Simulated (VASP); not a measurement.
Write the native input for VASP 6.6.1 that does the following.

* Task: single point
* Functional: LDA
* Potentials or basis: VASP PAW LDA potentials, release 64 (C_h)
* Cutoff: 1300 eV
* k mesh: 8 × 8 × 8
* Occupations: gaussian, width 0.05 eV
* Spin: no spin polarisation
* Dipole correction: no
* Further INCAR settings: ALGO = Normal; EDIFF = 1e-06; NBANDS = 26

The structure of C lies in POSCAR:

```
C
1.0
   -2.3742423240      2.3742423240      2.4827102475
    2.3742423240     -2.3742423240      2.4827102475
    2.3742423240      2.3742423240     -2.4827102475
C
8
Direct
    0.3254710859      0.0000000000      0.0000000000
    0.6745289141      0.6745289141      0.6745289141
    0.0000000000      0.3254710859      0.0000000000
    0.0000000000      0.0000000000      0.3254710859
    0.0000000000      0.6745289141      0.0000000000
    0.3254710859      0.3254710859      0.3254710859
    0.6745289141      0.0000000000      0.0000000000
    0.0000000000      0.0000000000      0.6745289141
```

This cell differs from its parent crystal: strain -0.015 along x and y, +0.030 along z.

One way to write it, as run:

INCAR

```
PREC = Accurate
ENCUT = 1300
EDIFF = 1E-6
ISMEAR = 0
SIGMA = 0.05
LREAL = F
LASPH = T
NELM = 120
ALGO = Normal
ISIF = 2
LWAVE = F
LCHARG = F
NBANDS = 26
GGA_COMPAT = F
```

KPOINTS

```
Automatic mesh
0
Gamma
  8 8 8
```

Potentials or basis: VASP PAW LDA potentials, release 64 (C_h).

Launch:

```bash
$ cat potpaw_LDA.64/C_h/POTCAR > POTCAR
$ mpirun -np 1 vasp_std > vasp.out
```

Results of the run:

The pressure is 1.6 GPa. The largest force is 0.864 eV/Å. The band gap on the k mesh is 2.31 eV (least direct gap 2.80 eV).

Caveat: the cell differs from its parent crystal (strain -0.015 along x and y, +0.030 along z); the stress differs along the axes, from -15 to 10 GPa.

It took 4 min on 1 thread of Intel(R) Xeon(R) Platinum 8488C (Sapphire Rapids), with other jobs on the host, peak memory 0.4 GiB.
